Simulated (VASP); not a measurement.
ThSi3, 4 atoms in the cell. It takes space group Pm-3m (No. 221, cubic). The conventional cell has a = 4.568 Å, b = 4.568 Å, c = 4.568 Å, α = 90.00°, β = 90.00°, γ = 90.00°. Within 4.2 Å of Th (site symmetry m-3m) lie 12 Si at 3.23 Å. Within 4.2 Å of Si (site symmetry 4/mmm) lie 4 Th at 3.23 Å and 8 Si at 3.23 Å. 

```yaml
Program: VASP 6.6.1
Task: single point
Functional: PBE
Potentials_or_basis: VASP PAW PBE potentials, release 64 (Th, Si)
Cutoff: 520 eV
k_mesh: 4 × 4 × 4
Occupations: gaussian, width 0.05 eV
Spin: no spin polarisation
Dipole_correction: no
Further_INCAR_settings: ALGO = Normal; EDIFF = 1e-07; NBANDS = 20
```

Potentials or basis: VASP PAW PBE potentials, release 64 (Th, Si).

Command:

```sh
$ cat potpaw_PBE.64/Th/POTCAR potpaw_PBE.64/Si/POTCAR > POTCAR
$ mpirun -np 1 vasp_std > vasp.out
```

Hardware: 1 thread of Intel(R) Xeon(R) Platinum 8488C (Sapphire Rapids) (shared host).

Task: How long does it take, and how much memory?

Result: Wall time 24 s on 1 thread of Intel(R) Xeon(R) Platinum 8488C (Sapphire Rapids), on a shared host, peak memory 0.21 GiB. Counts: scf iterations 16, k points 10.
